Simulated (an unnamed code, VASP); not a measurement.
**Ta2Si in VASP and in the unnamed code**

```
CELL_PARAMETERS angstrom
3.27059 0.00000 0.00000
-1.63530 2.83241 0.00000
0.00000 0.00000 5.19977
ATOMIC_POSITIONS crystal
Ta 0.33333 0.66667 0.25288
Ta 0.66667 0.33333 0.74712
Si 0.00000 0.00000 0.00000
```

Alike in both runs: task single point; functional PBEsol; k mesh 6 × 6 × 4; occupations gaussian, width 0.1 eV; no spin polarisation.

|  | VASP | unnamed code |
| --- | --- | --- |
| version | VASP 6.6.1 | unnamed code |
| potentials or method | VASP PAW PBE potentials, release 64 (Ta_pv, Si) | scalar-relativistic, plane waves, PAW |
| plane-wave cutoff (eV) | 520 | 420 |
| valence electrons in the cell | 26 | 30 |

|  | VASP | unnamed code | unnamed code less VASP |
| --- | --- | --- | --- |
| gap on the k mesh at the Fermi level (eV) | none | none | - |
| rms of the force components (eV/Å) | 2.642 | 2.617 | -0.0247 |

VASP's potentials were made for PBE, not for PBEsol. Atom by atom the forces differ by 0.025 eV/Å (rms over components). A gap of «none» marks a metal or a gap that the smearing closes. VASP's potentials hold 26 valence electrons a cell and the unnamed code's 30, so a difference there can come from the potentials and not from the codes.

The k mesh is coarse, so the values compare programs but aren't converged. Neither program's run includes spin-orbit coupling.

Run times:

|  | VASP | unnamed code |
| --- | --- | --- |
| wall time | not given | 0.52 s |
| run on | 1 core | 2 threads |
| processor | Intel Xeon 6975P-C (Granite Rapids) | Intel Xeon 6975P-C (Granite Rapids) |
| launch command | `mpirun -np 1 vasp_std > vasp.out` | `dft run input.yaml --threads 2 --pin off --max-ram 5120MiB --backend cpu --events-out ev --progress --plain --runs-dir out` |

Each time is that of a single run on a host shared with other jobs, which can slow it. A run may also have computed things that aren't shown. The unnamed code was a development build. These times show the scale of the cost.
